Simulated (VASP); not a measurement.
Input of a VASP 6.6.1 run:

File INCAR:

```
SYSTEM = B2Pb
ALGO     = Normal         ! electronic algorithm
EDIFF    = 1E-7           ! SCF threshold, eV
EDIFFG   = -0.01          ! ionic threshold
ENCUT    = 450            ! plane-wave cutoff, eV
GGA      = PE             ! functional
GGA_COMPAT= .FALSE.      
IBRION   = 2              ! ionic algorithm
ISIF     = 2              ! what is computed and relaxed
ISMEAR   = -1             ! smearing method
LASPH    = .TRUE.         ! aspherical terms in the spheres
LCHARG   = .FALSE.        ! write CHGCAR
LREAL    = .FALSE.        ! projectors in reciprocal space
LWAVE    = .FALSE.        ! write WAVECAR
NELM     = 120            ! most SCF steps
NELMIN   = 4            
NSW      = 60             ! ionic steps
PREC     = Accurate       ! precision mode
SIGMA    = 0.1            ! smearing width, eV
```

KPOINTS

```
k-points
0
G
  7 7 7
  0 0 0
```

File POSCAR:

```
B2Pb
1.0
    0.0000000000      3.8990690000      0.0000000000
    3.8990690000      0.0000000000      0.0000000000
    1.9495340000      1.9495340000     -6.0929000000
Pb B
2 4
Direct
    0.8750000000      0.1250000000      0.7500000000
    0.1250000000      0.8750000000      0.2500000000
    0.5410300000      0.2910300000      0.4179400000
    0.2910300000      0.5410300000      0.9179400000
    0.4589700000      0.7089700000      0.5820600000
    0.7089700000      0.4589700000      0.0820600000
```

Potentials or basis: VASP PAW PBE potentials, release 64 (Pb_d, B).

Command:

```bash
$ cat potpaw_PBE.64/Pb_d/POTCAR potpaw_PBE.64/B/POTCAR > POTCAR
$ mpirun -np 1 vasp_std > vasp.out
```

Problem. Estimate the energy gained by relaxing.

Solution. 45.7 meV/atom.

Problem. What does it give for the band gap on the k mesh?

Solution. Zero (bands 20 and 21 overlap by 2.26 eV).

Final structure:
```
Pb B
1.0
     0.00000    3.89907    0.00000
     3.89907    0.00000    0.00000
     1.94953    1.94953   -6.09290
Pb B
2 4
Cartesian
  1.9495 4.8738 -4.5697
  3.8991 0.9748 -1.5232
  1.9495 2.9243 -2.4163
  3.8991 2.9243 -5.4627
  3.8991 2.9243 -3.6766
  1.9495 2.9243 -0.6302
```

Caveat: spin-orbit coupling is left out, which moves the levels of the heavy elements.

Run time: a run of the PBE relaxation behind this (6 atoms in its input) needed 2.9 min of wall time on one MPI rank of AMD EPYC 9R45 (Zen 5). The host was shared with other jobs, which can slow a run.
